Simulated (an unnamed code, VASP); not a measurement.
PbSe in VASP and in the unnamed code

Contents of INCAR:

```
SYSTEM = PbSe
ALGO = Normal
EDIFF = 1E-6
ENCUT = 520
GGA = PE
ISIF = 2
ISMEAR = 0
IVDW = 12
LASPH = .TRUE.
LCHARG = .FALSE.
LREAL = .FALSE.
LWAVE = .FALSE.
NBANDS = 17
NELM = 100
PREC = Accurate
SIGMA = 0.03
```

KPOINTS

```
k-points
0
G
  10 10 10
  0 0 0
```

POSCAR

```
PbSe
1.0
    0.0000000000      3.0621500000      3.0621500000
    3.0621500000      0.0000000000      3.0621500000
    3.0621500000      3.0621500000      0.0000000000
Pb Se
1 1
Direct
    0.0489851901      0.0489851901     -0.0489851901
    0.5000000000      0.5000000000      0.5000000000
```

Input for the unnamed code:

```yaml
crystal:
  lattice:
    - [0.0, 3.06215, 3.06215]
    - [3.06215, 0.0, 3.06215]
    - [3.06215, 3.06215, 0.0]
  atoms:
    - { symbol: Pb, position: [0.0489851901, 0.0489851901, -0.0489851901] }
    - { symbol: Se, position: [0.5, 0.5, 0.5] }
basis:
  ecutwfc: 420
kpoints:
  mp_grid: { grid: [10, 10, 10] }
hamiltonian:
  xc: pbe
  dispersion: d3bj
scf:
  occupations: { method: gaussian, width: 0.03 }
output:
  forces: true
  stress: true
  eigenvalues: true
```

Change from the starting cell: all Pb atoms moved -0.300 Å, as atom 1 towards its neighbour atom 2 (Se) at 3.062 Å.

Alike in both runs: task single point; functional PBE; dispersion D3(BJ); k mesh 10 × 10 × 10; occupations gaussian, width 0.03 eV; no spin polarisation.

|  | VASP | unnamed code |
| --- | --- | --- |
| version | VASP 6.6.1 | unnamed code |
| potentials or method | VASP PAW PBE potentials, release 64 (Pb_d, Se) | scalar-relativistic, plane waves, PAW |
| plane-wave cutoff (eV) | 520 | 420 |
| valence electrons in the cell | 20 | 30 |

```tsv
	VASP	unnamed code	unnamed code less VASP
gap on the k mesh at the Fermi level (eV)	0.96	0.95	-0.007
least direct gap on the mesh (eV)	0.96	0.95	-0.007
pressure (GPa)	1.6	1.6	+0.01
traceless stress, the component that is largest in VASP (GPa)	2.69	2.67	-0.026
rms of the force components (eV/Å)	0.318	0.314	-0.0043
```

Atom by atom the forces differ by 0.004 eV/Å (rms over components). VASP's potentials hold 20 valence electrons a cell and the unnamed code's 30, so a difference there can come from the potentials and not from the codes.

Spin-orbit coupling is off throughout.

Run times:

|  | VASP | unnamed code |
| --- | --- | --- |
| wall time | not given | 12 s |
| run on | 1 core | 1 thread |
| processor | Intel Xeon 6975P-C (Granite Rapids) | not recorded |
| launch command | `mpirun -np 1 vasp_std > vasp.out` | `dft run input.yaml --threads 1 --pin off --max-ram 1228MiB --backend cpu --events-out ev --progress --plain --runs-dir out` |

Each run was timed once on a shared host, so it is rough. A time includes anything else that the run computed. The unnamed code was a development build. These times show the scale of the cost.
